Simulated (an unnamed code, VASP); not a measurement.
# NiO: VASP beside the unnamed code

```
Ni O
1.0
     0.00000    2.11335    2.11335
     2.11335    0.00000    2.11335
     2.11335    2.11335    0.00000
Ni O
1 1
Cartesian
  0.0000 0.0000 0.0000
  2.1134 2.1134 2.1134
```

Alike in both runs: task single point; functional r2SCAN; dispersion D4; k mesh 11 × 11 × 11; occupations fermi-dirac, width 0.05 eV; collinear spin.

|  | VASP | unnamed code |
| --- | --- | --- |
| version | VASP 6.6.1 | unnamed code |
| potentials or method | VASP PAW PBE potentials, release 64 (Ni_sv_GW, O) | unnamed-code PAW |
| plane-wave cutoff (eV) | 770 | 500 |
| valence electrons in the cell | 24 | 24 |

The unnamed code gave:

| Quantity | Value |
| --- | --- |
| gap on the k mesh at the Fermi level (eV) | 0.95 |
| least direct gap on the mesh (eV) | 1.82 |
| pressure (GPa) | -6.7 |
| net moment per atom (μB) | 1.00 |
| size of the moment on the site where the two differ most (μB) | 1.67 |

Task: Estimate VASP's values.

Result: gap on the k mesh at the Fermi level (eV): 0.98; least direct gap on the mesh (eV): 1.86; pressure (GPa): -7.2; net moment per atom (μB): 1.00; size of the moment on the site where the two differ most (μB): 1.71.

VASP's potentials were made for PBE, not for r2SCAN. Site moments also hang on the region over which each program counts them.

Noted on the unnamed code's run: the magnetic or orbital state may not be the lowest; odd divisions of the mesh miss points on the zone boundary, where band edges often lie, so the gap on the mesh can be too wide.

Cost of the runs:

|  | VASP | unnamed code |
| --- | --- | --- |
| wall time | not given | 5.8 s |
| run on | 1 core | 2 threads |
| processor | Intel Xeon 6975P-C (Granite Rapids) | Arm Neoverse V1 |
| launch command | `mpirun -np 1 vasp_std > vasp.out` | `dft run input.yaml --threads 2 --pin off --max-ram 5120MiB --backend cpu --events-out ev --progress --plain --runs-dir out` |

Each time is that of a single run on a shared host, so it is rough. A time includes anything else that the run computed. The unnamed code was a development build. These times show the scale of the cost.
